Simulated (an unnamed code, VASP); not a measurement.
**Fe2Pt: VASP beside the unnamed code**

```
Fe Pt
1.0
     2.75944    0.00000    0.00000
    -1.37972    2.38975    0.00000
     0.00000    0.00000    6.19102
Fe Pt
2 1
Direct
  0.33333 0.66667 0.65054
  0.66667 0.33333 0.34946
  0.00000 0.00000 0.00000
```

Alike in both runs: task single point; functional PBE; k mesh 12 × 12 × 6; occupations gaussian, width 0.15 eV; collinear spin.

|  | VASP | unnamed code |
| --- | --- | --- |
| version | VASP 6.6.1 | unnamed code |
| potentials or method | VASP PAW PBE potentials, release 64 (Fe, Pt) | scalar-relativistic, plane waves, PAW |
| plane-wave cutoff (eV) | 520 | 420 |
| valence electrons in the cell | 26 | 50 |

The unnamed code gave:

| Quantity | Value |
| --- | --- |
| gap on the k mesh at the Fermi level (eV) | none |
| pressure (GPa) | 0.3 |
| rms of the force components (eV/Å) | 0.020 |
| net moment per atom (μB) | 1.98 |
| size of the moment on the site where the two differ most (μB) | 0.33 |

Problem. Estimate VASP's values.

Solution. gap on the k mesh at the Fermi level (eV): none; pressure (GPa): -0.1; rms of the force components (eV/Å): 0.005; net moment per atom (μB): 1.98; size of the moment on the site where the two differ most (μB): 0.30.

Site moments also hang on the region over which each program counts them. Atom by atom the forces differ by 0.016 eV/Å (rms over components). A gap of «none» marks a metal or a gap that the smearing closes. VASP's potentials hold 26 valence electrons a cell and the unnamed code's 50, so a difference there can come from the potentials and not from the codes.

Spin-orbit coupling is off throughout.

Cost of the runs:

|  | VASP | unnamed code |
| --- | --- | --- |
| wall time | not given | 12 s |
| run on | 1 core | 2 threads |
| processor | Intel Xeon Platinum 8259CL (Skylake/Cascade Lake) | Intel Xeon Platinum 8488C (Sapphire Rapids) |
| launch command | `mpirun -np 1 vasp_std > vasp.out` | `dft run input.yaml --threads 2 --pin off --max-ram 5120MiB --backend cpu --events-out ev --progress --plain --runs-dir out` |

Each time is that of a single run on a shared host, so it is rough. A time includes anything else that the run computed. The unnamed code was a development build. These times show the scale of the cost.
